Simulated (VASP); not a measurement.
# Al12W in VASP: single point with PBEsol

Aim: the single point of Al12W with PBEsol.

All numbers are computed with VASP 6.6.1; they aren't measurements. Logs are shortened: lines on timing, memory, paths and dates and some standing lists are left out, and cuts for length are marked.

### Step 1. The cell of the first run

The cell holds a slab with vacuum, 13 atoms: a = 5.728 Å, b = 5.728 Å, c = 15.677 Å, α = 90.00°, β = 90.00°, γ = 60.00°.

### Step 2. Single point, PBEsol

Contents of INCAR:

```
SYSTEM = Al12W
PREC     = Accurate       ! precision mode
ENCUT    = 400            ! plane-wave cutoff, eV
EDIFF    = 1E-6           ! SCF threshold, eV
ISMEAR   = -1             ! smearing method
SIGMA    = 0.05           ! smearing width, eV
LREAL    = .False.        ! projectors in reciprocal space
LASPH    = .True.         ! aspherical terms in the spheres
NELM     = 120            ! most SCF steps
ALGO     = Normal         ! electronic algorithm
ISIF     = 2              ! what is computed and relaxed
LWAVE    = .False.        ! write WAVECAR
LCHARG   = .False.        ! write CHGCAR
GGA      = PS             ! functional
NBANDS   = 37             ! bands
GGA_COMPAT= .False.      
NELMDL   = -8
```

Contents of KPOINTS:

```
Automatic mesh
0
Gamma
  3 3 1
  0 0 0
```

Contents of POSCAR:

```
Al12W
1.0
    5.7275650000      0.0000000000      0.0000000000
    2.8637820000      4.9602170000      0.0000000000
    0.0000000000      0.0000000000     15.6765370000
Al W
12 1
Direct
    0.1666684945      0.1666660955      0.0637895984
    0.6666715499      0.1666660955      0.0637895984
    0.1666709227      0.6666643818      0.0637895984
    0.6666739781      0.6666643818      0.0637895984
   -0.1505951235      0.3472831935      0.2482818750
    0.3233682899      0.3298041195      0.2226831092
   -0.1819293149      0.8136135980      0.2049432218
    0.2618367594      0.8267783446      0.2137653233
    0.0374114913      0.0581829384      0.4002414564
    0.5409147721     -0.1005399562      0.3409936774
    0.1375716199      0.5245335033      0.4299801672
    0.6313136407      0.5766884796      0.4912947292
    0.6642055719      1.0259228578      0.4696381605
```

Potentials or basis: VASP PAW PBE potentials, release 64 (Al, W_sv).

On the command line:

```sh
$ cat potpaw_PBE.64/Al/POTCAR potpaw_PBE.64/W_sv/POTCAR > POTCAR
$ mpirun -np 1 vasp_std > vasp.out
```

OUTCAR:

```text
SYSTEM = Al12W
   PREC = Accurate
   ENCUT = 400
   EDIFF = 1E-6
   ISMEAR = -1
   LREAL = .False.
   LASPH = .True.
   NELM = 120
   ISIF = 2
   GGA = PS
   NELMDL = -8

 ion  position               nearest neighbor table
   1  0.167  0.167  0.064-   4 2.86   2 2.86   3 2.86   3 2.86   2 2.86   4 2.86   8 2.92   6 2.95
                             5 3.30
   2  0.667  0.167  0.064-   7 2.83   1 2.86   3 2.86   4 2.86   4 2.86   3 2.86   1 2.86   6 3.02

   3  0.167  0.667  0.064-   8 2.68   7 2.81   4 2.86   2 2.86   1 2.86   1 2.86   2 2.86   4 2.86
                             6 3.00
   4  0.667  0.667  0.064-   7 2.66   1 2.86   3 2.86   2 2.86   2 2.86   3 2.86   1 2.86   8 3.10
                             5 3.30
   5  0.849  0.347  0.248-   7 2.67   6 2.70   8 2.78   9 2.79   6 3.09  10 3.11   8 3.15   7 3.22
                             1 3.30   4 3.30
   6  0.323  0.330  0.223-   8 2.69   5 2.70  10 2.83   7 2.85   7 2.91   1 2.95   3 3.00   2 3.02
                             8 3.08   5 3.09
   7  0.818  0.814  0.205-  10 2.56   8 2.58   4 2.66   5 2.67   3 2.81   2 2.83   6 2.85   6 2.91
                             8 3.15   5 3.22
   8  0.262  0.827  0.214-   7 2.58   3 2.68   6 2.69  10 2.72   5 2.78   1 2.92   6 3.08   4 3.10
                             5 3.15   7 3.15   9 3.20
   9  0.037  0.058  0.400-  13 2.49  10 2.72   5 2.79  11 2.85  11 3.04  12 3.06   8 3.20
  10  0.541  0.899  0.341-  13 2.37   7 2.56   8 2.72   9 2.72   6 2.83  12 2.88   5 3.11  11 3.30

  11  0.138  0.525  0.430-   9 2.85  13 2.86  12 2.92  13 3.00   9 3.04  12 3.14  10 3.30
  12  0.631  0.577  0.491-  13 2.69  10 2.88  11 2.92   9 3.06  13 3.08  11 3.14
  13  0.664  0.026  0.470-  10 2.37   9 2.49  12 2.69  11 2.86  11 3.00  12 3.08

  LATTYP: Found a hexagonal cell.
 ALAT       =     5.7275649303
 C/A-ratio  =     2.7370334847

  Lattice vectors:

 A1 = (  -2.8637820000,  -4.9602170000,   0.0000000000)
 A2 = (   5.7275650000,   0.0000000000,   0.0000000000)
 A3 = (   0.0000000000,   0.0000000000,  15.6765370000)

Analysis of symmetry for initial positions (statically):
=====================================================================
 Subroutine PRICEL returns:
 Original cell was already a primitive cell.

 Routine SETGRP: Setting up the symmetry group for a
 hexagonal supercell.

 Subroutine GETGRP returns: Found  1 space group operations
 (whereof  1 operations were pure point group operations)
 out of a pool of 24 trial point group operations.

The static configuration has the point symmetry C_1 .

Analysis of symmetry for dynamics (positions and initial velocities):
=====================================================================
 Subroutine PRICEL returns:
 Original cell was already a primitive cell.

 Routine SETGRP: Setting up the symmetry group for a
 hexagonal supercell.

 Subroutine GETGRP returns: Found  1 space group operations
 (whereof  1 operations were pure point group operations)
 out of a pool of 24 trial point group operations.

The dynamic configuration has the point symmetry C_1 .

 Subroutine INISYM returns: Found  1 space group operations
 (whereof  1 operations are pure point group operations),
 and found     1 'primitive' translations

----------------------------------------------------------------------------------------

                                     Primitive cell

  volume of cell :     445.3699

  direct lattice vectors                    reciprocal lattice vectors
     5.727565000  0.000000000  0.000000000     0.174594265 -0.100802024  0.000000000
     2.863782000  4.960217000  0.000000000     0.000000000  0.201604083  0.000000000
     0.000000000  0.000000000 15.676537000     0.000000000  0.000000000  0.063789598

  length of vectors
     5.727565000  5.727564930 15.676537000     0.201604081  0.201604083  0.063789598

  position of ions in fractional coordinates (direct lattice)
     0.166668495  0.166666095  0.063789598
     0.666671550  0.166666095  0.063789598
     0.166670923  0.666664382  0.063789598
     0.666673978  0.666664382  0.063789598
     0.849404877  0.347283193  0.248281875
     0.323368290  0.329804119  0.222683109
     0.818070685  0.813613598  0.204943222
     0.261836759  0.826778345  0.213765323
[... 23 lines left out ...]

 KPOINTS: Automatic mesh

Automatic generation of k-mesh.
 Grid dimensions read from file:
 generate k-points for:    3    3    1

 Generating k-lattice:

  Cartesian coordinates                     Fractional coordinates (reciprocal lattice)
     0.058198088 -0.033600675  0.000000000     0.333333333  0.000000000  0.000000000
     0.000000000  0.067201361  0.000000000     0.000000000  0.333333333  0.000000000
     0.000000000  0.000000000  0.063789598     0.000000000  0.000000000  1.000000000

  Length of vectors
     0.067201360  0.067201361  0.063789598

  Shift w.r.t. Gamma in fractional coordinates (k-lattice)
     0.000000000  0.000000000  0.000000000

 Subroutine IBZKPT returns following result:
 ===========================================

 Found      5 irreducible k-points:

 Following reciprocal coordinates:
            Coordinates               Weight
  0.000000  0.000000  0.000000      1.000000
  0.333333  0.000000  0.000000      2.000000
  0.333333  0.333333  0.000000      2.000000
  0.000000  0.333333  0.000000      2.000000
 -0.333333  0.333333  0.000000      2.000000
   k-points           NKPTS =      5   k-points in BZ     NKDIM =      5   number of bands    NBANDS=     37
   number of dos      NEDOS =    301   number of ions     NIONS =     13
   total plane-waves  NPLWV = 172800
   dimension x,y,z NGX =    40 NGY =   40 NGZ =  108
   dimension x,y,z NGXF=    80 NGYF=   80 NGZF=  216
   ions per type =              12   1
   NGX,Y,Z   is equivalent  to a cutoff of  11.61, 11.61, 11.45 a.u.
   NGXF,Y,Z  is equivalent  to a cutoff of  23.22, 23.22, 22.91 a.u.
 SYSTEM =  Al12W
   PREC   = accura    normal or accurate (medium, high low for compatibility)
   ISTART =      0    job   : 0-new  1-cont  2-samecut
   ICHARG =      2    charge: 1-file 2-atom 10-const
   ISPIN  =      1    spin polarized calculation?
   LNONCOLLINEAR =      F non collinear calculations
   LSORBIT =      F    spin-orbit coupling
   LASPH  =      T    aspherical Exc in radial PAW
   ENCUT  =  400.0 eV  29.40 Ry    5.42 a.u.   9.34  9.34 25.56*2*pi/ulx,y,z
   NELM   =    120;   NELMIN=  2; NELMDL= -8     # of ELM steps
   EDIFF  = 0.1E-05   stopping-criterion for ELM
   LREAL  =      F    real-space projection
   EDIFFG = 0.1E-04   stopping-criterion for IOM
   NSW    =      0    number of steps for IOM
   IBRION =     -1    ionic relax: 0-MD 1-quasi-New 2-CG
   NFREE  =      0    steps in history (QN), initial steepest desc. (CG)
   ISIF   =      2    stress and relaxation
   ISYM   =      2    0-nonsym 1-usesym 2-fastsym
   POTIM  = 0.5000    time-step for ionic-motion
   TEBEG  =    0.0;   TEEND  =   0.0 temperature during run
   PSTRESS=    0.0 pullay stress
   NELECT =      50.0000    total number of electrons
   NUPDOWN=      -1.0000    fix difference up-down
   EMIN   =  10.00;   EMAX   =-10.00  energy-range for DOS
   EFERMI =   0.00;   METHOD = LEGACY
   ISMEAR =    -1;   SIGMA  =   0.05  broadening in eV -4-tet -1-fermi 0-gaus
   EFERMI_NEDOS =   21; number of points for ismear=-14 and -15
   IALGO  =     38    algorithm
   IMIX   =      4    mixing-type and parameters
     AMIX     =   0.40;   BMIX     =  1.00
     AMIX_MAG =   1.60;   BMIX_MAG =  1.00
  volume/ion in A,a.u.               =      34.26       231.19
  Fermi-wavevector in a.u.,A,eV,Ry     =   0.789753  1.492417  8.486085  0.623710
  Thomas-Fermi vector in A             =   1.894958
   LORBIT       =      0    0 simple, 1 ext, 2 COOP (PROOUT), +10 PAW based schemes
   GGA     = PS    functional components
   LHFCALC =     F    Hartree Fock is set to
   AEXX    =    0.0000 exact exchange contribution
   IVDW    =     0    specifies the selected vdW correction
   LEPSILON=     F    determine dielectric tensor
   LRPA    =     F    only Hartree local field effects (RPA)
 non-spin polarized calculation
  energy-cutoff  :      400.00
  volume of cell :      445.37
 maximum number of plane-waves:      8103
 NGX is ok and might be reduce to    40

 number of electron      49.9999998 magnetization

 Free energy of the ion-electron system (eV)
  ---------------------------------------------------
  ext. energy  EPLUGINS =         0.00000000
  ---------------------------------------------------
  free energy    TOTEN  =       -54.71771613 eV

  energy without entropy =      -54.65007114  energy(sigma->0) =      -54.68389364

 E-fermi :   1.7938     XC(G=0):  -6.5370

 val. band max:        1.7924200394   @ k =   0.0000   0.3333   0.0000
 cond. band min:       1.8249015402   @ k =  -0.3333   0.3333   0.0000
 fundamental gap:      0.0324815008
 Fermi energy:         1.7937832927

 k-point     1 :       0.0000    0.0000    0.0000
  band No.  band energies     occupation
      1     -71.6441      2.00000
      2     -35.9390      2.00000
      3     -35.8457      2.00000
      4     -35.8048      2.00000
      5      -8.1915      2.00000
      6      -6.4760      2.00000
[... 189 lines left out ...]
     36       4.9801      0.00000
     37       5.1257      0.00000

------------------------ aborting loop because EDIFF is reached ----------------------------------------

  FORCE on cell =-STRESS in cart. coord.  units (eV):
  Direction    XX          YY          ZZ          XY          YZ          ZX
  --------------------------------------------------------------------------------------
  -------------------------------------------------------------------------------------
  Total      -10.5059658    -17.3209869      0.8937968      1.8514719     -0.4256428     -0.7347546
  in kB      -37.7942498    -62.3106642      3.2153522      6.6605006     -1.5312108     -2.6432123
  external PRESSURE =     -32.2965206 kB  Pullay stress =       0.0000000 kB

 VOLUME and BASIS-vectors are now :
 -----------------------------------------------------------------------------
  energy-cutoff  :      400.00
  volume of cell :      445.37
      direct lattice vectors                 reciprocal lattice vectors
     5.727565000  0.000000000  0.000000000     0.174594265 -0.100802024  0.000000000
     2.863782000  4.960217000  0.000000000     0.000000000  0.201604083  0.000000000
     0.000000000  0.000000000 15.676537000     0.000000000  0.000000000  0.063789598

 POSITION                                       TOTAL-FORCE (eV/Angst)
 -----------------------------------------------------------------------------------
      1.43190      0.82670      1.00000         0.081980      0.039713      0.336722
      4.29570      0.82670      1.00000        -0.094716      0.056498      0.241479
      2.86380      3.30680      1.00000        -0.072568     -0.213210     -0.350109
      5.72760      3.30680      1.00000        -0.237058     -0.042702     -0.014562
      5.85956      1.72260      3.89220        -0.806480     -0.055143     -0.039568
      2.79660      1.63590      3.49090         0.401076     -0.259778     -0.242392
      7.01557      4.03570      3.21280        -0.120138      0.421649     -0.326627
      3.86740      4.10100      3.35110         1.119145      0.160904      0.184088
      0.38090      0.28860      6.27440         0.337486      0.301268     -0.015343
      5.67398      4.46152      5.34560        -0.183095     -0.118384     -0.492386
      2.29010      2.60180      6.74060         0.013327     -0.025043      0.382567
      5.26740      2.86050      7.70180        -0.107707     -0.501760     -0.382030
      3.87852      0.12858      7.36230        -0.331251      0.235988      0.718160
 -----------------------------------------------------------------------------------
    total drift:                               -0.000196     -0.000116     -0.000682

  FREE ENERGIE OF THE ION-ELECTRON SYSTEM (eV)
  ---------------------------------------------------
  free  energy   TOTEN  =       -54.7177161306 eV

  energy  without entropy=      -54.6500711423  energy(sigma->0) =      -54.68389364
```

Wall time 2.5 min (1 thread of Intel Xeon 8481C, shared host); peak memory 0.42 GiB.

What came out:

```
Free energy            : -54.7177 eV
Largest force          : 1.146 eV/Å
Band gap on the k mesh : zero (bands 25 and 26 overlap by 0.72 eV)
```

Forces on the atoms (eV/Å):
```
Al   0.082  0.040  0.337
Al  -0.095  0.056  0.241
Al  -0.073 -0.213 -0.350
Al  -0.237 -0.043 -0.015
Al  -0.806 -0.055 -0.040
Al   0.401 -0.260 -0.242
Al  -0.120  0.422 -0.327
Al   1.119  0.161  0.184
Al   0.337  0.301 -0.015
Al  -0.183 -0.118 -0.492
Al   0.013 -0.025  0.383
Al  -0.108 -0.502 -0.382
W   -0.331  0.236  0.718
```

Levels at points of the mesh, in eV from the Fermi level:
| k point | band 21 | band 22 | band 23 | band 24 | band 25 | band 26 | band 27 | band 28 | band 29 | band 30 |
| --- | --- | --- | --- | --- | --- | --- | --- | --- | --- | --- |
| (0.00, 0.00, 0.00) | -1.62 | -1.53 | -1.44 | -1.02 | -0.98 | -0.58 | -0.43 | -0.09 | 0.58 | 0.94 |

Caveat: the k points lie up to 0.42 Å⁻¹ apart, too coarse for converged energies and pressures of a metal; there is no dipole correction, which matters where the two faces differ; the PAW data sets were made with another functional, which shifts forces and pressure a little; spin-orbit coupling is left out, which moves the levels of the heavy elements.

The gap in the log of VASP goes by the Fermi energy; the results here count the filled bands.